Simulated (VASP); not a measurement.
# K3Ti2 (P6/mmm) in VASP: a series of runs, part 2 of 2

VASP 6.6.1. Earlier steps stand in the parts before.

### Step 3. Single point, PBE

This run uses another cell than the first one, of 32.99 Å³/atom.

Contents of INCAR:

```
ALGO     = All            # electronic algorithm
EDIFF    = 1E-6           # SCF threshold, eV
ENCUT    = 550            # plane-wave cutoff, eV
GGA      = PE             # functional
GGA_COMPAT= False        
ISEARCH  = 1            
ISIF     = 2              # what is computed and relaxed
ISMEAR   = 0              # smearing method
KPAR     = 4            
LASPH    = True           # aspherical terms in the spheres
LCHARG   = False          # write CHGCAR
LREAL    = False          # projectors in reciprocal space
LWAVE    = False          # write WAVECAR
NBANDS   = 34             # bands
NELM     = 300            # most SCF steps
PREC     = Accurate       # precision mode
SIGMA    = 0.1            # smearing width, eV
```

Contents of KPOINTS:

```
k-points
0
Gamma
  6 6 4
```

Contents of POSCAR:

```
K3Ti2
1.0
    5.4484070400      0.0000000000      0.0000000000
   -2.7242035200      4.7184589000      0.0000000000
    0.0000000000      0.0000000000      6.4156609300
K Ti
3 2
Direct
    0.5000000000      0.0000000000      0.5000000000
    0.0000000000      0.5000000000      0.5000000000
    0.5000000000      0.5000000000      0.5000000000
    0.0000000000      0.0000000000      0.3267811700
    0.0000000000      0.0000000000      0.6732188300
```

Potentials or basis: VASP PAW PBE potentials, release 64 (K_sv, Ti_sv).

The run is started by

```console
cat potpaw_PBE.64/K_sv/POTCAR potpaw_PBE.64/Ti_sv/POTCAR > POTCAR
mpirun -np 4 vasp_std > vasp.out
```

OUTCAR:

```text
EDIFF = 1E-6
   ENCUT = 550
   GGA = PE
   ISIF = 2
   ISMEAR = 0
   LASPH = True
   LREAL = False
   NELM = 300
   PREC = Accurate

 ion  position               nearest neighbor table
   1  0.500  0.000  0.500-   2 2.72   3 2.72   3 2.72   2 2.72   4 2.94   4 2.94   5 2.94   5 2.94

   2  0.000  0.500  0.500-   1 2.72   1 2.72   3 2.72   3 2.72   4 2.94   5 2.94   4 2.94   5 2.94

   3  0.500  0.500  0.500-   1 2.72   1 2.72   2 2.72   2 2.72   4 2.94   5 2.94   4 2.94   5 2.94

   4  0.000  0.000  0.327-   5 2.22   3 2.94   2 2.94   2 2.94   3 2.94   1 2.94   1 2.94
   5  0.000  0.000  0.673-   4 2.22   3 2.94   2 2.94   2 2.94   3 2.94   1 2.94   1 2.94

  LATTYP: Found a hexagonal cell.
 ALAT       =     5.4484070400
 C/A-ratio  =     1.1775296675

  Lattice vectors:

 A1 = (   5.4484070400,   0.0000000000,   0.0000000000)
 A2 = (  -2.7242035200,   4.7184589000,   0.0000000000)
 A3 = (   0.0000000000,   0.0000000000,   6.4156609300)

Analysis of symmetry for initial positions (statically):
=====================================================================
 Subroutine PRICEL returns:
 Original cell was already a primitive cell.

 Routine SETGRP: Setting up the symmetry group for a
 hexagonal supercell.

 Subroutine GETGRP returns: Found 24 space group operations
 (whereof 24 operations were pure point group operations)
 out of a pool of 24 trial point group operations.

The static configuration has the point symmetry D_6h.

Analysis of symmetry for dynamics (positions and initial velocities):
=====================================================================
 Subroutine PRICEL returns:
 Original cell was already a primitive cell.

 Routine SETGRP: Setting up the symmetry group for a
 hexagonal supercell.

 Subroutine GETGRP returns: Found 24 space group operations
 (whereof 24 operations were pure point group operations)
 out of a pool of 24 trial point group operations.

The dynamic configuration has the point symmetry D_6h.

 Subroutine INISYM returns: Found 24 space group operations
 (whereof 24 operations are pure point group operations),
 and found     1 'primitive' translations

----------------------------------------------------------------------------------------

                                     Primitive cell

  volume of cell :     164.9344

  direct lattice vectors                    reciprocal lattice vectors
     5.448407040  0.000000000  0.000000000     0.183539885  0.105966802  0.000000000
    -2.724203520  4.718458900  0.000000000     0.000000000  0.211933604  0.000000000
     0.000000000  0.000000000  6.415660930     0.000000000  0.000000000  0.155868586

  length of vectors
     5.448407040  5.448407034  6.415660930     0.211933604  0.211933604  0.155868586

  position of ions in fractional coordinates (direct lattice)
     0.500000000  0.000000000  0.500000000
     0.000000000  0.500000000  0.500000000
     0.500000000  0.500000000  0.500000000
     0.000000000  0.000000000  0.326781170
     0.000000000  0.000000000  0.673218830
[... 28 lines left out ...]
     0.000000000  0.000000000  0.000000000

 Subroutine IBZKPT returns following result:
 ===========================================

 Found     21 irreducible k-points:

 Following reciprocal coordinates:
            Coordinates               Weight
  0.000000  0.000000  0.000000      1.000000
  0.166667  0.000000  0.000000      6.000000
  0.333333  0.000000  0.000000      6.000000
  0.500000  0.000000  0.000000      3.000000
  0.166667  0.166667  0.000000      6.000000
  0.333333  0.166667  0.000000     12.000000
[... 13 lines left out ...]
  0.333333  0.166667  0.500000     12.000000
  0.333333  0.333333  0.500000      2.000000
   k-points           NKPTS =     21   k-points in BZ     NKDIM =     21   number of bands    NBANDS=     34
   number of dos      NEDOS =    301   number of ions     NIONS =      5
   total plane-waves  NPLWV =  88200
   dimension x,y,z NGX =    42 NGY =   42 NGZ =   50
   dimension x,y,z NGXF=    84 NGYF=   84 NGZF=  100
   ions per type =               3   2
   NGX,Y,Z   is equivalent  to a cutoff of  12.82, 12.82, 12.96 a.u.
   NGXF,Y,Z  is equivalent  to a cutoff of  25.63, 25.63, 25.91 a.u.
 SYSTEM =  unknown system
   PREC   = accura    normal or accurate (medium, high low for compatibility)
   ISTART =      0    job   : 0-new  1-cont  2-samecut
   ICHARG =      2    charge: 1-file 2-atom 10-const
   ISPIN  =      1    spin polarized calculation?
   LNONCOLLINEAR =      F non collinear calculations
   LSORBIT =      F    spin-orbit coupling
   LASPH  =      T    aspherical Exc in radial PAW
   ENCUT  =  550.0 eV  40.42 Ry    6.36 a.u.  10.42 10.42 12.27*2*pi/ulx,y,z
   NELM   =    300;   NELMIN=  2; NELMDL= -5     # of ELM steps
   EDIFF  = 0.1E-05   stopping-criterion for ELM
   LREAL  =      F    real-space projection
   EDIFFG = 0.1E-04   stopping-criterion for IOM
   NSW    =      0    number of steps for IOM
   IBRION =     -1    ionic relax: 0-MD 1-quasi-New 2-CG
   NFREE  =      0    steps in history (QN), initial steepest desc. (CG)
   ISIF   =      2    stress and relaxation
   ISYM   =      2    0-nonsym 1-usesym 2-fastsym
   POTIM  = 0.5000    time-step for ionic-motion
   TEBEG  =    0.0;   TEEND  =   0.0 temperature during run
   PSTRESS=    0.0 pullay stress
   NELECT =      51.0000    total number of electrons
   NUPDOWN=      -1.0000    fix difference up-down
   EMIN   =  10.00;   EMAX   =-10.00  energy-range for DOS
   EFERMI =   0.00;   METHOD = LEGACY
   ISMEAR =     0;   SIGMA  =   0.10  broadening in eV -4-tet -1-fermi 0-gaus
   EFERMI_NEDOS =   21; number of points for ismear=-14 and -15
   IALGO  =     58    algorithm
   IMIX   =      4    mixing-type and parameters
     AMIX     =   0.40;   BMIX     =  1.00
     AMIX_MAG =   1.60;   BMIX_MAG =  1.00
  volume/ion in A,a.u.               =      32.99       222.61
  Fermi-wavevector in a.u.,A,eV,Ry     =   1.107035  2.091992 16.674287  1.225526
  Thomas-Fermi vector in A             =   2.243543
   LORBIT       =      0    0 simple, 1 ext, 2 COOP (PROOUT), +10 PAW based schemes
   GGA     = PE    functional components
   LHFCALC =     F    Hartree Fock is set to
   AEXX    =    0.0000 exact exchange contribution
   IVDW    =     0    specifies the selected vdW correction
   LEPSILON=     F    determine dielectric tensor
   LRPA    =     F    only Hartree local field effects (RPA)
 non-spin polarized calculation
 Gauss-broadening in eV      SIGMA  =   0.10
  energy-cutoff  :      550.00
  volume of cell :      164.93
 maximum number of plane-waves:      4860
 NGX is ok and might be reduce to    42

 number of electron      51.0000000 magnetization

 Free energy of the ion-electron system (eV)
  ---------------------------------------------------
  ext. energy  EPLUGINS =         0.00000000
  ---------------------------------------------------
  free energy    TOTEN  =        -5.11756514 eV

  energy without entropy =       -5.07049484  energy(sigma->0) =       -5.09402999

 E-fermi :   2.3078     XC(G=0):  -7.7887

 val. band max:        2.2803073542   @ k =   0.3333   0.0000   0.5000
 cond. band min:       2.3157041737   @ k =   0.5000   0.0000   0.2500
 fundamental gap:      0.0353968195
 Fermi energy:         2.3077745950

 k-point     1 :       0.0000    0.0000    0.0000
  band No.  band energies     occupation
      1     -54.3139      2.00000
      2     -53.9881      2.00000
      3     -31.0427      2.00000
      4     -30.7309      2.00000
      5     -30.7309      2.00000
      6     -30.6396      2.00000
[... 766 lines left out ...]
     33       3.7643      0.00000
     34       3.9151      0.00000

------------------------ aborting loop because EDIFF is reached ----------------------------------------

  FORCE on cell =-STRESS in cart. coord.  units (eV):
  Direction    XX          YY          ZZ          XY          YZ          ZX
  --------------------------------------------------------------------------------------
  -------------------------------------------------------------------------------------
  Total       21.8725742     21.8725741     -1.5295202      0.0000000      0.0000000      0.0000000
  in kB      212.4708503    212.4708496    -14.8578058      0.0000000      0.0000000      0.0000000
  external PRESSURE =     136.6946314 kB  Pullay stress =       0.0000000 kB

 VOLUME and BASIS-vectors are now :
 -----------------------------------------------------------------------------
  energy-cutoff  :      550.00
  volume of cell :      164.93
      direct lattice vectors                 reciprocal lattice vectors
     5.448407040  0.000000000  0.000000000     0.183539885  0.105966802  0.000000000
    -2.724203520  4.718458900  0.000000000     0.000000000  0.211933604  0.000000000
     0.000000000  0.000000000  6.415660930     0.000000000  0.000000000  0.155868586

 POSITION                                       TOTAL-FORCE (eV/Angst)
 -----------------------------------------------------------------------------------
      2.72420      0.00000      3.20783         0.000000      0.000000      0.000000
     -1.36210      2.35923      3.20783         0.000000      0.000000      0.000000
      1.36210      2.35923      3.20783         0.000000      0.000000      0.000000
      0.00000      0.00000      2.09652        -0.000000      0.000000     -1.324464
      0.00000      0.00000      4.31914         0.000000     -0.000000      1.324464
 -----------------------------------------------------------------------------------
    total drift:                                0.000000     -0.000000     -0.000000

  FREE ENERGIE OF THE ION-ELECTRON SYSTEM (eV)
  ---------------------------------------------------
  free  energy   TOTEN  =        -5.1175651392 eV

  energy  without entropy=       -5.0705027542  energy(sigma->0) =       -5.09403395
```

It took 2 min on 4 MPI ranks of Intel Xeon Platinum 8259CL at 2.50GHz (Skylake/Cascade Lake), shared host; peak memory 0.43 GiB.

What came out:

- Free energy: -5.1176 eV
- Pressure: 13.7 GPa
- Largest force: 1.324 eV/Å
- Band gap on the k mesh: zero (an odd number of electrons rules out a gap without spin polarisation)

Forces on the atoms (eV/Å):
```
K    0.000  0.000  0.000
K    0.000  0.000  0.000
K    0.000  0.000  0.000
Ti   0.000  0.000 -1.324
Ti   0.000  0.000  1.324
```

Levels at points of the mesh, in eV from the Fermi level:
| k point | band 23 | band 24 | band 25 | band 26 | band 27 | band 28 | band 29 | band 30 |
| --- | --- | --- | --- | --- | --- | --- | --- | --- |
| (0.00, 0.00, 0.00) | -0.63 | -0.30 | -0.24 | -0.24 | -0.14 | 0.44 | 1.14 | 1.24 |
| (0.50, 0.00, 0.00) | -0.55 | -0.51 | -0.19 | -0.19 | 0.46 | 0.51 | 0.59 | 0.74 |
| (0.00, 0.00, 0.50) | -0.59 | -0.59 | -0.13 | -0.13 | -0.08 | 0.70 | 1.02 | 1.17 |
| (0.50, 0.00, 0.50) | -0.81 | -0.46 | 0.17 | 0.21 | 0.22 | 0.48 | 0.54 | 0.61 |

Caveat: the stress differs along the axes, from -1 to 21 GPa; forces of over 1 eV/Å act on the atoms, so gaps and moduli don't describe the material at rest.

The gap in the log of VASP goes by the Fermi energy; the results here count the filled bands.